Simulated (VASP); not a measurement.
# CdTe (Imm2) in VASP: further runs

The runs below take CdTe through single point, with PBEsol.

Program: VASP 6.6.1. These are calculated values, not measurements. Logs are shortened: lines on timing, memory, paths and dates and some standing lists are left out, and cuts for length are marked.

**1. The cell of the first run**

The structure is orthorhombic, space group Imm2 (No. 44). Conventional cell: a = 4.551 Å, b = 4.551 Å, c = 6.436 Å, α = 90.00°, β = 90.00°, γ = 90.00°. Cd (site symmetry mm2) has 4 Te at 2.70 to 2.88 Å within 3.6 Å. Te (site symmetry mm2) has 4 Cd at 2.70 to 2.88 Å within 3.6 Å.

**2. Single point, PBEsol (atoms displaced along a vibrational mode, the cell strained)**

Input file INCAR:

```
SYSTEM = CdTe
ALGO = Normal
EDIFF = 1E-6
ENCUT = 500
GGA = PS
GGA_COMPAT = .False.
ISIF = 2
ISMEAR = 0
LASPH = .True.
LCHARG = .False.
LREAL = .False.
LWAVE = .False.
NBANDS = 16
NELM = 120
PREC = Accurate
SIGMA = 0.05
```

Input file KPOINTS:

```
k-points
0
Gamma
  8 8 8
  0 0 0
```

Input file POSCAR:

```
CdTe
1.0
    0.0000000000      3.2178757591      3.2178757591
    3.2178757591      0.0000000000      3.2178757591
    3.2178757591      3.2178757591      0.0000000000
Cd Te
1 1
Direct
   -0.0135601258      0.0135601258     -0.0135601258
    0.7619463008      0.7380536992      0.7619463008
```

Potentials or basis: VASP PAW PBE potentials, release 64 (Cd, Te).

The run is started by

```sh
> cat potpaw_PBE.64/Cd/POTCAR potpaw_PBE.64/Te/POTCAR > POTCAR
> mpirun -np 1 vasp_std > vasp.out
```

OUTCAR:

```text
SYSTEM = CdTe
   EDIFF = 1E-6
   ENCUT = 500
   GGA = PS
   ISIF = 2
   ISMEAR = 0
   LASPH = .True.
   LREAL = .False.
   NELM = 120
   PREC = Accurate

 ion  position               nearest neighbor table
   1  0.986  0.014  0.986-   2 2.70   2 2.70   2 2.88   2 2.88
   2  0.762  0.738  0.762-   1 2.70   1 2.70   1 2.88   1 2.88

  LATTYP: Found a face centered cubic cell.
 ALAT       =     6.4357515182

  Lattice vectors:

 A1 = (   0.0000000000,   3.2178757591,   3.2178757591)
 A2 = (   3.2178757591,   0.0000000000,   3.2178757591)
 A3 = (   3.2178757591,   3.2178757591,   0.0000000000)

Analysis of symmetry for initial positions (statically):
=====================================================================
 Subroutine PRICEL returns:
 Original cell was already a primitive cell.

 Routine SETGRP: Setting up the symmetry group for a
 face centered cubic supercell.

 Subroutine GETGRP returns: Found  4 space group operations
 (whereof  4 operations were pure point group operations)
 out of a pool of 48 trial point group operations.

The static configuration has the point symmetry C_2v.

Analysis of symmetry for dynamics (positions and initial velocities):
=====================================================================
 Subroutine PRICEL returns:
 Original cell was already a primitive cell.

 Routine SETGRP: Setting up the symmetry group for a
 face centered cubic supercell.

 Subroutine GETGRP returns: Found  4 space group operations
 (whereof  4 operations were pure point group operations)
 out of a pool of 48 trial point group operations.

The dynamic configuration has the point symmetry C_2v.

 Subroutine INISYM returns: Found  4 space group operations
 (whereof  4 operations are pure point group operations),
 and found     1 'primitive' translations

----------------------------------------------------------------------------------------

                                     Primitive cell

  volume of cell :      66.6404

  direct lattice vectors                    reciprocal lattice vectors
     0.000000000  3.217875759  3.217875759    -0.155382009  0.155382009  0.155382009
     3.217875759  0.000000000  3.217875759     0.155382009 -0.155382009  0.155382009
     3.217875759  3.217875759  0.000000000     0.155382009  0.155382009 -0.155382009

  length of vectors
     4.550763541  4.550763541  4.550763541     0.269129534  0.269129534  0.269129534

[... 73 lines left out ...]
   ICHARG =      2    charge: 1-file 2-atom 10-const
   ISPIN  =      1    spin polarized calculation?
   LNONCOLLINEAR =      F non collinear calculations
   LSORBIT =      F    spin-orbit coupling
   LASPH  =      T    aspherical Exc in radial PAW
   ENCUT  =  500.0 eV  36.75 Ry    6.06 a.u.   8.30  8.30  8.30*2*pi/ulx,y,z
   NELM   =    120;   NELMIN=  2; NELMDL= -5     # of ELM steps
   EDIFF  = 0.1E-05   stopping-criterion for ELM
   LREAL  =      F    real-space projection
   EDIFFG = 0.1E-04   stopping-criterion for IOM
   NSW    =      0    number of steps for IOM
   IBRION =     -1    ionic relax: 0-MD 1-quasi-New 2-CG
   NFREE  =      0    steps in history (QN), initial steepest desc. (CG)
   ISIF   =      2    stress and relaxation
   ISYM   =      2    0-nonsym 1-usesym 2-fastsym
   POTIM  = 0.5000    time-step for ionic-motion
   TEBEG  =    0.0;   TEEND  =   0.0 temperature during run
   PSTRESS=    0.0 pullay stress
   NELECT =      18.0000    total number of electrons
   NUPDOWN=      -1.0000    fix difference up-down
   EMIN   =  10.00;   EMAX   =-10.00  energy-range for DOS
   EFERMI =   0.00;   METHOD = LEGACY
   ISMEAR =     0;   SIGMA  =   0.05  broadening in eV -4-tet -1-fermi 0-gaus
   EFERMI_NEDOS =   21; number of points for ismear=-14 and -15
   IALGO  =     38    algorithm
   IMIX   =      4    mixing-type and parameters
     AMIX     =   0.40;   BMIX     =  1.00
     AMIX_MAG =   1.60;   BMIX_MAG =  1.00
  volume/ion in A,a.u.               =      33.32       224.86
  Fermi-wavevector in a.u.,A,eV,Ry     =   1.058245  1.999794 15.236938  1.119883
  Thomas-Fermi vector in A             =   2.193548
   LORBIT       =      0    0 simple, 1 ext, 2 COOP (PROOUT), +10 PAW based schemes
   GGA     = PS    functional components
   LHFCALC =     F    Hartree Fock is set to
   AEXX    =    0.0000 exact exchange contribution
   IVDW    =     0    specifies the selected vdW correction
   LEPSILON=     F    determine dielectric tensor
   LRPA    =     F    only Hartree local field effects (RPA)
 non-spin polarized calculation
 Gauss-broadening in eV      SIGMA  =   0.05
  energy-cutoff  :      500.00
  volume of cell :       66.64
 maximum number of plane-waves:      1719
 NGX is ok and might be reduce to    36
   NGX = 17   NGY = 17   NGZ = 17

 number of electron      17.9999994 magnetization

 Free energy of the ion-electron system (eV)
  ---------------------------------------------------
  ext. energy  EPLUGINS =         0.00000000
  ---------------------------------------------------
  free energy    TOTEN  =        -5.41676191 eV

  energy without entropy =       -5.41676191  energy(sigma->0) =       -5.41676191

 E-fermi :   2.7597     XC(G=0):  -8.8745

 val. band max:        2.5016226044   @ k =   0.0000   0.0000   0.0000
 cond. band min:       3.1513829621   @ k =   0.0000   0.0000   0.0000
 fundamental gap:      0.6497603577
 Fermi energy:         2.7596662612

 k-point     1 :       0.0000    0.0000    0.0000
  band No.  band energies     occupation
      1      -8.9655      2.00000
      2      -6.0384      2.00000
      3      -5.9510      2.00000
      4      -5.8813      2.00000
      5      -5.6813      2.00000
      6      -5.6666      2.00000
[... 433 lines left out ...]
      3      -5.8877      2.00000
      4      -5.6842      2.00000
      5      -5.6532      2.00000
      6      -5.3281      2.00000
[... 8 lines left out ...]
     15      11.4258      0.00000
     16      12.7268      0.00000

 [... further k-points ...]
[... 5 lines left out ...]
  --------------------------------------------------------------------------------------
  -------------------------------------------------------------------------------------
  Total        0.7845624      0.5703163      0.7845624     -0.0000000      0.0000000      1.1223308
  in kB       18.8625440     13.7116124     18.8625440     -0.0000000      0.0000000     26.9832113
  external PRESSURE =      17.1455668 kB  Pullay stress =       0.0000000 kB

 VOLUME and BASIS-vectors are now :
 -----------------------------------------------------------------------------
  energy-cutoff  :      500.00
  volume of cell :       66.64
      direct lattice vectors                 reciprocal lattice vectors
     0.000000000  3.217875759  3.217875759    -0.155382009  0.155382009  0.155382009
     3.217875759  0.000000000  3.217875759     0.155382009 -0.155382009  0.155382009
     3.217875759  3.217875759  0.000000000     0.155382009  0.155382009 -0.155382009

 POSITION                                       TOTAL-FORCE (eV/Angst)
 -----------------------------------------------------------------------------------
      3.21788      6.34848      3.21788         0.000000      0.791507      0.000000
      4.82681      4.90370      4.82681         0.000000     -0.791507      0.000000
 -----------------------------------------------------------------------------------
    total drift:                               -0.000000     -0.000087     -0.000000

  FREE ENERGIE OF THE ION-ELECTRON SYSTEM (eV)
  ---------------------------------------------------
  free  energy   TOTEN  =        -5.4167619105 eV

  energy  without entropy=       -5.4167619105  energy(sigma->0) =       -5.41676191
```

It took 36 s on 1 thread of Intel Xeon 6975P-C (Granite Rapids), shared host; peak memory 0.26 GiB.

What came out:

- Free energy: -5.4168 eV
- Pressure: 1.7 GPa
- Largest force: 0.792 eV/Å
- Band gap on the k mesh: 0.65 eV

Forces in eV/Å, atoms in the order of the input:
```
Cd   0.000  0.792  0.000
Te   0.000 -0.792  0.000
```

Stress tensor (GPa, compression positive):
```
1.89 0.00 2.70
0.00 1.37 0.00
2.70 0.00 1.89
```

Caveat: the cell differs from its parent crystal (atoms displaced along a vibrational mode, the cell strained); the PAW data sets were made with another functional, which shifts forces and pressure a little; spin-orbit coupling is left out, which moves the levels of the heavy elements.

**3. Single point, PBEsol (atoms displaced along a vibrational mode, the cell strained)**

Input file INCAR:

```
SYSTEM = CdTe
PREC = Accurate
ENCUT = 500
EDIFF = 1E-6
ISMEAR = 0
SIGMA = 0.05
LREAL = .False.
LASPH = .True.
NELM = 120
ALGO = Normal
ISIF = 2
LWAVE = .False.
LCHARG = .False.
GGA = PS
NBANDS = 16
GGA_COMPAT = .False.
```

Input file KPOINTS:

```
regular mesh
0
Gamma
  8 8 8
  0 0 0
```

Input file POSCAR:

```
CdTe
1.0
    0.0000000000      3.2178757591      3.2178757591
    3.2178757591      0.0000000000      3.2178757591
    3.2178757591      3.2178757591      0.0000000000
Cd Te
1 1
Direct
   -0.0108481006      0.0108481006     -0.0108481006
    0.7595570406      0.7404429594      0.7595570406
```

Potentials or basis: VASP PAW PBE potentials, release 64 (Cd, Te).

The run is started by

```sh
> cat potpaw_PBE.64/Cd/POTCAR potpaw_PBE.64/Te/POTCAR > POTCAR
> mpirun -np 1 vasp_std > vasp.out
```

OUTCAR:

```text
SYSTEM = CdTe
   PREC = Accurate
   ENCUT = 500
   EDIFF = 1E-6
   ISMEAR = 0
   LREAL = .False.
   LASPH = .True.
   NELM = 120
   ISIF = 2
   GGA = PS

 ion  position               nearest neighbor table
   1  0.989  0.011  0.989-   2 2.71   2 2.71   2 2.86   2 2.86
   2  0.760  0.740  0.760-   1 2.71   1 2.71   1 2.86   1 2.86

  LATTYP: Found a face centered cubic cell.
 ALAT       =     6.4357515182

  Lattice vectors:

 A1 = (   0.0000000000,   3.2178757591,   3.2178757591)
 A2 = (   3.2178757591,   0.0000000000,   3.2178757591)
 A3 = (   3.2178757591,   3.2178757591,   0.0000000000)

Analysis of symmetry for initial positions (statically):
=====================================================================
 Subroutine PRICEL returns:
 Original cell was already a primitive cell.

 Routine SETGRP: Setting up the symmetry group for a
 face centered cubic supercell.

 Subroutine GETGRP returns: Found  4 space group operations
 (whereof  4 operations were pure point group operations)
 out of a pool of 48 trial point group operations.

[... 157 lines left out ...]
  ext. energy  EPLUGINS =         0.00000000
  ---------------------------------------------------
  free energy    TOTEN  =        -5.44019644 eV

  energy without entropy =       -5.44019644  energy(sigma->0) =       -5.44019644

 E-fermi :   2.7583     XC(G=0):  -8.8747

 val. band max:        2.4878971195   @ k =   0.0000   0.0000   0.0000
 cond. band min:       3.1434217592   @ k =   0.0000   0.0000   0.0000
 fundamental gap:      0.6555246398
 Fermi energy:         2.7582635670

 k-point     1 :       0.0000    0.0000    0.0000
  band No.  band energies     occupation
      1      -8.9532      2.00000
      2      -6.0111      2.00000
      3      -5.9425      2.00000
      4      -5.8852      2.00000
      5      -5.6686      2.00000
      6      -5.6592      2.00000
[... 433 lines left out ...]
      3      -5.8765      2.00000
      4      -5.6708      2.00000
      5      -5.6470      2.00000
      6      -5.3252      2.00000
[... 8 lines left out ...]
     15      11.4045      0.00000
     16      12.7077      0.00000

 [... further k-points ...]
[... 5 lines left out ...]
  --------------------------------------------------------------------------------------
  -------------------------------------------------------------------------------------
  Total        0.6922762      0.5553763      0.6922762      0.0000000      0.0000000      0.8942827
  in kB       16.6437879     13.3524241     16.6437879      0.0000000      0.0000000     21.5004521
  external PRESSURE =      15.5466666 kB  Pullay stress =       0.0000000 kB

 VOLUME and BASIS-vectors are now :
 -----------------------------------------------------------------------------
  energy-cutoff  :      500.00
  volume of cell :       66.64
      direct lattice vectors                 reciprocal lattice vectors
     0.000000000  3.217875759  3.217875759    -0.155382009  0.155382009  0.155382009
     3.217875759  0.000000000  3.217875759     0.155382009 -0.155382009  0.155382009
     3.217875759  3.217875759  0.000000000     0.155382009  0.155382009 -0.155382009

 POSITION                                       TOTAL-FORCE (eV/Angst)
 -----------------------------------------------------------------------------------
      3.21788      6.36594      3.21788        -0.000000      0.636050     -0.000000
      4.82681      4.88832      4.82681         0.000000     -0.636050      0.000000
 -----------------------------------------------------------------------------------
    total drift:                               -0.000000      0.000317     -0.000000

  FREE ENERGIE OF THE ION-ELECTRON SYSTEM (eV)
  ---------------------------------------------------
  free  energy   TOTEN  =        -5.4401964383 eV

  energy  without entropy=       -5.4401964383  energy(sigma->0) =       -5.44019644
```

OSZICAR:

```text
N       E                     dE             d eps       ncg     rms          rms(c)
DAV:   1     0.986891587476E+02    0.98689E+02   -0.81371E+03  3072   0.948E+02
DAV:   2    -0.217700853533E+01   -0.10087E+03   -0.95779E+02  3656   0.234E+02
DAV:   3    -0.566848409338E+01   -0.34915E+01   -0.34864E+01  3656   0.454E+01
DAV:   4    -0.570069717164E+01   -0.32213E-01   -0.32212E-01  4696   0.384E+00
DAV:   5    -0.570078086011E+01   -0.83688E-04   -0.83688E-04  3784   0.174E-01    0.580E+00
DAV:   6    -0.545970692675E+01    0.24107E+00   -0.44259E-01  3704   0.857E+00    0.477E+00
DAV:   7    -0.544110324467E+01    0.18604E-01   -0.10639E-01  3784   0.218E+00    0.189E+00
DAV:   8    -0.544018304420E+01    0.92020E-03   -0.10837E-02  3336   0.120E+00    0.496E-01
DAV:   9    -0.544015115021E+01    0.31894E-04   -0.79275E-04  3624   0.314E-01    0.122E-01
DAV:  10    -0.544017676486E+01   -0.25615E-04   -0.11023E-04  3760   0.985E-02    0.568E-02
DAV:  11    -0.544019875480E+01   -0.21990E-04   -0.48893E-05  3536   0.456E-02    0.422E-02
DAV:  12    -0.544019666733E+01    0.20875E-05   -0.41841E-06  3552   0.151E-02    0.215E-02
DAV:  13    -0.544019643829E+01    0.22904E-06   -0.63613E-07  2760   0.381E-03
   1 F= -.54401964E+01 E0= -.54401964E+01  d E =-.110331E-16
```

stdout:

```text
POSCAR found type information on POSCAR CdTe
 POSCAR found :  2 types and       2 ions
 scaLAPACK will be used
 -----------------------------------------------------------------------------
|                                                                             |
|                                                                             |
|     You enforced a specific xc type in the INCAR file but a different       |
|     I HOPE YOU KNOW WHAT YOU ARE DOING!                                     |
|                                                                             |
 -----------------------------------------------------------------------------

 LDA part: xc-table for (Slater+PW92), standard interpolation
 POSCAR, INCAR and KPOINTS ok, starting setup
 FFT: planning ... GRIDC
 FFT: planning ... GRID_SOFT
 FFT: planning ... GRID
 WAVECAR not read
 entering main loop
```

Wall time 33 s (1 thread of Intel Xeon 6975P-C (Granite Rapids), shared host); peak memory 0.27 GiB.

Results:

| Quantity | Value |
| --- | --- |
| Free energy | -5.4402 eV |
| Pressure | 1.6 GPa |
| Largest force | 0.636 eV/Å |
| Band gap on the k mesh | 0.66 eV |

Forces on the atoms (eV/Å):
```
Cd   0.000  0.636  0.000
Te   0.000 -0.636  0.000
```

Stress tensor (GPa, compression positive):
```
1.66 0.00 2.15
0.00 1.34 0.00
2.15 0.00 1.66
```

Caveat: the cell differs from its parent crystal (atoms displaced along a vibrational mode, the cell strained); the PAW data sets were made with another functional, which shifts forces and pressure a little; spin-orbit coupling is left out, which moves the levels of the heavy elements.

[end of part 1 of 2]
